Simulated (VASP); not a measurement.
Set up this calculation in VASP 6.6.1, as the native input.

| Item | Value |
| --- | --- |
| Task | single point |
| Functional | PBE |
| Potentials or basis | VASP PAW PBE potentials, release 64 (La, Lu, N) |
| Cutoff | 600 eV |
| k mesh | 3 × 3 × 2 |
| Occupations | gaussian, width 0.15 eV |
| Spin | no spin polarisation |
| Dipole correction | no |
| Further INCAR settings | ALGO = Normal; EDIFF = 1e-06; NBANDS = 47 |

The structure of LaLu2N3 lies in POSCAR:

```
LaLu2N3
1.0
    3.8573778359     -0.0000000025      0.0000000000
   -1.9286889158      3.3405871991      0.0000000000
    0.0000000000      0.0000000000     10.4043244913
La Lu N
1 2 3
Direct
    0.0000000000      0.0000000000      0.5000000000
    0.0000000000      0.0000000000      0.1411739379
    0.0000000000      0.0000000000      0.8588260621
    0.4274435002      0.0000000000      0.0000000000
    0.0000000000      0.4274435002      0.0000000000
    0.5725564998      0.5725564998      0.0000000000
```

The cell was generated, and may not be a known phase.

The input as run:

INCAR

```
ALGO = Normal
EDIFF = 1E-6
ENCUT = 600
GGA = PE
GGA_COMPAT = False
ISIF = 2
ISMEAR = 0
LASPH = True
LCHARG = False
LMAXMIX = 6
LREAL = False
LWAVE = False
NBANDS = 47
NELM = 200
PREC = Accurate
SIGMA = 0.15
```

KPOINTS

```
k-points
0
Gamma
  3 3 2
```

Potentials or basis: VASP PAW PBE potentials, release 64 (La, Lu, N).

The run is started by

```sh
$ cat potpaw_PBE.64/La/POTCAR potpaw_PBE.64/Lu/POTCAR potpaw_PBE.64/N/POTCAR > POTCAR
$ mpirun -np 1 vasp_std > vasp.out
```

Results of the run:

```
Pressure               : 0.4 GPa
Largest force          : 0.130 eV/Å
Band gap on the k mesh : zero (bands 38 and 39 overlap by 1.17 eV)
```

Caveat: the k points lie up to 0.63 Å⁻¹ apart, too coarse for converged energies and pressures of a metal; spin-orbit coupling is left out, which moves the levels of the heavy elements.

It took 91 s on 1 thread of Intel Xeon 8481C, on a shared host, peak memory 0.3 GiB.
